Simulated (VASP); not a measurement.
# HfSeS in VASP: further runs

The runs below take HfSeS through single point, with PBE+D3(BJ).

Everything below comes from runs of VASP 6.6.1. Logs are shortened: lines on timing, memory, paths and dates and some standing lists are left out, and cuts for length are marked.

## (1) The cell of the first run

The cell holds a slab with vacuum, 3 atoms: a = 3.822 Å, b = 3.822 Å, c = 32.000 Å, α = 90.00°, β = 90.00°, γ = 120.00°.

## (2) Single point, PBE+D3(BJ) (biaxial strain +0.040, then relaxed in part)

The input, INCAR:

```
PREC = Accurate
ENCUT = 400
EDIFF = 1E-6
ISMEAR = 0
SIGMA = 0.02
LREAL = F
LASPH = T
NELM = 120
ALGO = Normal
ISIF = 2
LWAVE = F
LCHARG = F
LDIPOL = T
IDIPOL = 3
DIPOL = 0.5 0.5 0.500
GGA = PE
IVDW = 12
NBANDS = 18
GGA_COMPAT = F
NELMDL = -8
```

The input, KPOINTS:

```
Automatic mesh
0
Gamma
  9 9 1
```

The input, POSCAR:

```
HfSeS
1.0
    3.8224839103      0.0000000000      0.0000000000
   -1.9112419551      3.3103681719      0.0000000000
    0.0000000000      0.0000000000     32.0000000000
Hf S Se
1 1 1
Direct
    0.0000000000      0.0000000000      0.5025634593
    0.3333333333      0.6666666667      0.5440711785
    0.6666666667      0.3333333333      0.4533653621
```

Potentials or basis: VASP PAW PBE potentials, release 64 (Hf_pv, S, Se).

Command:

```bash
cat potpaw_PBE.64/Hf_pv/POTCAR potpaw_PBE.64/S/POTCAR potpaw_PBE.64/Se/POTCAR > POTCAR
mpirun -np 1 vasp_std > vasp.out
```

OUTCAR:

```text
PREC = Accurate
   ENCUT = 400
   EDIFF = 1E-6
   ISMEAR = 0
   LREAL = F
   LASPH = T
   NELM = 120
   ISIF = 2
   GGA = PE
   IVDW = 12
   NELMDL = -8
 IVDW          = 12

 ion  position               nearest neighbor table
   1  0.000  0.000  0.503-   2 2.58   2 2.58   2 2.58   3 2.71   3 2.71   3 2.71
   2  0.333  0.667  0.544-   1 2.58   1 2.58   1 2.58
   3  0.667  0.333  0.453-   1 2.71   1 2.71   1 2.71

  LATTYP: Found a hexagonal cell.
 ALAT       =     3.8224839103
 C/A-ratio  =     8.3715198680

  Lattice vectors:

 A1 = (   3.8224839103,   0.0000000000,   0.0000000000)
 A2 = (  -1.9112419551,   3.3103681719,   0.0000000000)
 A3 = (   0.0000000000,   0.0000000000,  32.0000000000)

Analysis of symmetry for initial positions (statically):
=====================================================================
 Subroutine PRICEL returns:
 Original cell was already a primitive cell.

 Routine SETGRP: Setting up the symmetry group for a
 hexagonal supercell.

 Subroutine GETGRP returns: Found  6 space group operations
 (whereof  6 operations were pure point group operations)
 out of a pool of 24 trial point group operations.

The static configuration has the point symmetry C_3v.

Analysis of symmetry for dynamics (positions and initial velocities):
=====================================================================
 Subroutine PRICEL returns:
 Original cell was already a primitive cell.

 Routine SETGRP: Setting up the symmetry group for a
 hexagonal supercell.

 Subroutine GETGRP returns: Found  6 space group operations
 (whereof  6 operations were pure point group operations)
 out of a pool of 24 trial point group operations.

The dynamic configuration has the point symmetry C_3v.

 Subroutine INISYM returns: Found  6 space group operations
 (whereof  6 operations are pure point group operations),
 and found     1 'primitive' translations

----------------------------------------------------------------------------------------

                                     Primitive cell

  volume of cell :     404.9225

  direct lattice vectors                    reciprocal lattice vectors
     3.822483910  0.000000000  0.000000000     0.261609996  0.151040602  0.000000000
    -1.911241955  3.310368172  0.000000000     0.000000000  0.302081203  0.000000000
     0.000000000  0.000000000 32.000000000     0.000000000  0.000000000  0.031250000

  length of vectors
     3.822483910  3.822483910 32.000000000     0.302081203  0.302081203  0.031250000

  position of ions in fractional coordinates (direct lattice)
     0.000000000  0.000000000  0.502563459
     0.333333333  0.666666667  0.544071178
     0.666666667  0.333333333  0.453365362

  ion indices of the primitive-cell ions
   primitive index   ion index
                 1           1
                 2           2
                 3           3

----------------------------------------------------------------------------------------

 KPOINTS: Automatic mesh

Automatic generation of k-mesh.
 Grid dimensions read from file:
 generate k-points for:    9    9    1

 Generating k-lattice:

  Cartesian coordinates                     Fractional coordinates (reciprocal lattice)
     0.029067777  0.016782289  0.000000000     0.111111111 -0.000000000  0.000000000
     0.000000000  0.033564578  0.000000000     0.000000000  0.111111111  0.000000000
     0.000000000  0.000000000  0.031250000     0.000000000  0.000000000  1.000000000

  Length of vectors
     0.033564578  0.033564578  0.031250000

  Shift w.r.t. Gamma in fractional coordinates (k-lattice)
     0.000000000  0.000000000  0.000000000

 Subroutine IBZKPT returns following result:
 ===========================================

 Found     12 irreducible k-points:

 Following reciprocal coordinates:
            Coordinates               Weight
  0.000000  0.000000  0.000000      1.000000
  0.111111  0.000000  0.000000      6.000000
  0.222222  0.000000  0.000000      6.000000
  0.333333  0.000000  0.000000      6.000000
  0.444444  0.000000  0.000000      6.000000
  0.111111  0.111111  0.000000      6.000000
  0.222222  0.111111  0.000000     12.000000
  0.333333  0.111111  0.000000     12.000000
  0.444444  0.111111  0.000000      6.000000
  0.222222  0.222222  0.000000      6.000000
  0.333333  0.222222  0.000000     12.000000
  0.333333  0.333333  0.000000      2.000000
   k-points           NKPTS =     12   k-points in BZ     NKDIM =     12   number of bands    NBANDS=     18
   number of dos      NEDOS =    301   number of ions     NIONS =      3
   total plane-waves  NPLWV = 164640
   dimension x,y,z NGX =    28 NGY =   28 NGZ =  210
   dimension x,y,z NGXF=    56 NGYF=   56 NGZF=  420
   ions per type =               1   1   1
   NGX,Y,Z   is equivalent  to a cutoff of  12.18, 12.18, 10.91 a.u.
   NGXF,Y,Z  is equivalent  to a cutoff of  24.36, 24.36, 21.82 a.u.
 SYSTEM =  unknown system
   PREC   = accura    normal or accurate (medium, high low for compatibility)
   ISTART =      0    job   : 0-new  1-cont  2-samecut
   ICHARG =      2    charge: 1-file 2-atom 10-const
   ISPIN  =      1    spin polarized calculation?
   LNONCOLLINEAR =      F non collinear calculations
   LSORBIT =      F    spin-orbit coupling
   LASPH  =      T    aspherical Exc in radial PAW
   ENCUT  =  400.0 eV  29.40 Ry    5.42 a.u.   6.23  6.23 52.18*2*pi/ulx,y,z
   NELM   =    120;   NELMIN=  2; NELMDL= -8     # of ELM steps
   EDIFF  = 0.1E-05   stopping-criterion for ELM
   LREAL  =      F    real-space projection
   EDIFFG = 0.1E-04   stopping-criterion for IOM
   NSW    =      0    number of steps for IOM
   IBRION =     -1    ionic relax: 0-MD 1-quasi-New 2-CG
   NFREE  =      0    steps in history (QN), initial steepest desc. (CG)
   ISIF   =      2    stress and relaxation
   ISYM   =      2    0-nonsym 1-usesym 2-fastsym
   POTIM  = 0.5000    time-step for ionic-motion
   TEBEG  =    0.0;   TEEND  =   0.0 temperature during run
   PSTRESS=    0.0 pullay stress
   NELECT =      22.0000    total number of electrons
   NUPDOWN=      -1.0000    fix difference up-down
   EMIN   =  10.00;   EMAX   =-10.00  energy-range for DOS
   EFERMI =   0.00;   METHOD = LEGACY
   ISMEAR =     0;   SIGMA  =   0.02  broadening in eV -4-tet -1-fermi 0-gaus
   EFERMI_NEDOS =   21; number of points for ismear=-14 and -15
   IALGO  =     38    algorithm
   IMIX   =      4    mixing-type and parameters
     AMIX     =   0.40;   BMIX     =  1.00
     AMIX_MAG =   1.60;   BMIX_MAG =  1.00
  volume/ion in A,a.u.               =     134.97       910.85
  Fermi-wavevector in a.u.,A,eV,Ry     =   0.620048  1.171720  5.230884  0.384459
  Thomas-Fermi vector in A             =   1.679061
   LORBIT       =      0    0 simple, 1 ext, 2 COOP (PROOUT), +10 PAW based schemes
   GGA     = PE    functional components
   LHFCALC =     F    Hartree Fock is set to
   AEXX    =    0.0000 exact exchange contribution
   IVDW    =    12    specifies the selected vdW correction
   LEPSILON=     F    determine dielectric tensor
   LRPA    =     F    only Hartree local field effects (RPA)
 non-spin polarized calculation
 Gauss-broadening in eV      SIGMA  =   0.02
  energy-cutoff  :      400.00
  volume of cell :      404.92
 maximum number of plane-waves:      7401
 NGX is ok and might be reduce to    28
   NGX = 13   NGY = 13   NGZ =105

 dipolmoment           0.000000      0.000000      0.000006 electrons x Angstroem

 number of electron      22.0000001 magnetization

 dipolmoment           0.000000      0.000000     -0.007145 electrons x Angstroem

 Free energy of the ion-electron system (eV)
  ---------------------------------------------------
  ext. energy  EPLUGINS =         0.00000000
  ---------------------------------------------------
  free energy    TOTEN  =       -21.88529347 eV

  energy without entropy =      -21.88529347  energy(sigma->0) =      -21.88529347

 E-fermi :  -4.3287     XC(G=0):  -2.0577

 val. band max:       -4.4357916245   @ k =   0.0000   0.0000   0.0000
 cond. band min:      -3.2177377393   @ k =   0.4444   0.0000   0.0000
 fundamental gap:      1.2180538853
 Fermi energy:        -4.3286896207

 k-point     1 :       0.0000    0.0000    0.0000
  band No.  band energies     occupation
      1     -35.5663      2.00000
      2     -35.4795      2.00000
      3     -35.4795      2.00000
      4     -17.2714      2.00000
      5     -16.0351      2.00000
      6      -8.3286      2.00000
[... 10 lines left out ...]
     17       0.9556      0.00000
     18       1.1330      0.00000

 k-point     2 :       0.1111    0.0000    0.0000
  band No.  band energies     occupation
      1     -35.5638      2.00000
      2     -35.4923      2.00000
      3     -35.4824      2.00000
      4     -17.1570      2.00000
      5     -16.0415      2.00000
      6      -8.2097      2.00000
[... 10 lines left out ...]
     17       0.8496      0.00000
     18       1.4415      0.00000

 k-point     3 :       0.2222    0.0000    0.0000
  band No.  band energies     occupation
      1     -35.5578      2.00000
      2     -35.5244      2.00000
      3     -35.4897      2.00000
      4     -16.8539      2.00000
      5     -16.0543      2.00000
      6      -8.0420      2.00000
[... 10 lines left out ...]
     17       1.5454      0.00000
     18       1.9829      0.00000

 k-point     4 :       0.3333    0.0000    0.0000
  band No.  band energies     occupation
      1     -35.5616      2.00000
      2     -35.5498      2.00000
      3     -35.4980      2.00000
      4     -16.4985      2.00000
      5     -16.0407      2.00000
      6      -8.4755      2.00000
[... 123 lines left out ...]
      4     -16.3286      2.00000
      5     -16.0377      2.00000
      6      -8.3397      2.00000
[... 10 lines left out ...]
     17       2.7605      0.00000
     18       2.8116      0.00000

 k-point    11 :       0.3333    0.2222    0.0000
  band No.  band energies     occupation
      1     -35.5707      2.00000
      2     -35.5441      2.00000
      3     -35.5300      2.00000
      4     -16.1989      2.00000
      5     -15.9532      2.00000
      6      -8.5683      2.00000
[... 10 lines left out ...]
     17       2.5276      0.00000
     18       3.1217      0.00000

 k-point    12 :       0.3333    0.3333    0.0000
  band No.  band energies     occupation
      1     -35.5561      2.00000
      2     -35.5523      2.00000
      3     -35.5429      2.00000
      4     -16.1545      2.00000
      5     -15.9228      2.00000
      6      -8.2632      2.00000
[... 10 lines left out ...]
     17       2.7747      0.00000
     18       3.7681      0.00000

------------------------ aborting loop because EDIFF is reached ----------------------------------------

 vacuum level on the upper side and lower side of the slab       (xc-potential included)        -0.057         0.043

 Edisp (eV)   -0.67373

 E8    (eV) :    -0.3186

  FORCE on cell =-STRESS in cart. coord.  units (eV):
  Direction    XX          YY          ZZ          XY          YZ          ZX
  --------------------------------------------------------------------------------------
  -------------------------------------------------------------------------------------
  Total      -2.67996    -2.67996    -0.17341    -0.00000    -0.00000    -0.00000
  in kB     -10.60394   -10.60394    -0.68615    -0.00000    -0.00000    -0.00000
  external pressure =       -7.30 kB  Pullay stress =        0.00 kB

 VOLUME and BASIS-vectors are now :
 -----------------------------------------------------------------------------
  energy-cutoff  :      400.00
  volume of cell :      404.92
      direct lattice vectors                 reciprocal lattice vectors
     3.822483910  0.000000000  0.000000000     0.261609996  0.151040602  0.000000000
    -1.911241955  3.310368172  0.000000000     0.000000000  0.302081203  0.000000000
     0.000000000  0.000000000 32.000000000     0.000000000  0.000000000  0.031250000

 POSITION                                       TOTAL-FORCE (eV/Angst)
 -----------------------------------------------------------------------------------
      0.00000      0.00000     16.08203        -0.000000      0.000000      0.001159
     -0.00000      2.20691     17.41028         0.000000      0.000000     -0.052026
      1.91124      1.10346     14.50769        -0.000000     -0.000000      0.050867
 -----------------------------------------------------------------------------------
    total drift:                               -0.000000     -0.000000     -0.000103

  FREE ENERGIE OF THE ION-ELECTRON SYSTEM (eV)
  ---------------------------------------------------
  free  energy   TOTEN  =       -22.5590204925 eV

  energy  without entropy=      -22.5590204925  energy(sigma->0) =      -22.55902049

 vacuum level on the upper side and lower side of the slab         1.559         1.662
```

Wall time 2.7 min (1 thread of Intel Xeon 8481C, shared host); peak memory 0.44 GiB.

Results:

- Free energy: -22.5590 eV
- Largest force: 0.052 eV/Å
- Band gap on the k mesh: 1.22 eV (least direct gap 1.71 eV)
- Dispersion energy per atom: -0.225 eV

Forces on the atoms (eV/Å):
```
Hf   0.000  0.000  0.001
S    0.000  0.000 -0.052
Se   0.000  0.000  0.051
```

Levels at points of the mesh, in eV from the valence-band top:
| k point | band 8 | band 9 | band 10 | band 11 | band 12 | band 13 | band 14 | band 15 |
| --- | --- | --- | --- | --- | --- | --- | --- | --- |
| (0.00, 0.00, 0.00) | -2.82 | -0.80 | 0.00 | 0.00 | 1.71 | 1.71 | 2.45 | 4.70 |

Caveat: the cell differs from its parent crystal (biaxial strain +0.040, then relaxed in part); spin-orbit coupling is left out, which moves the levels of the heavy elements.

(Part 1 of 2 ends here.)
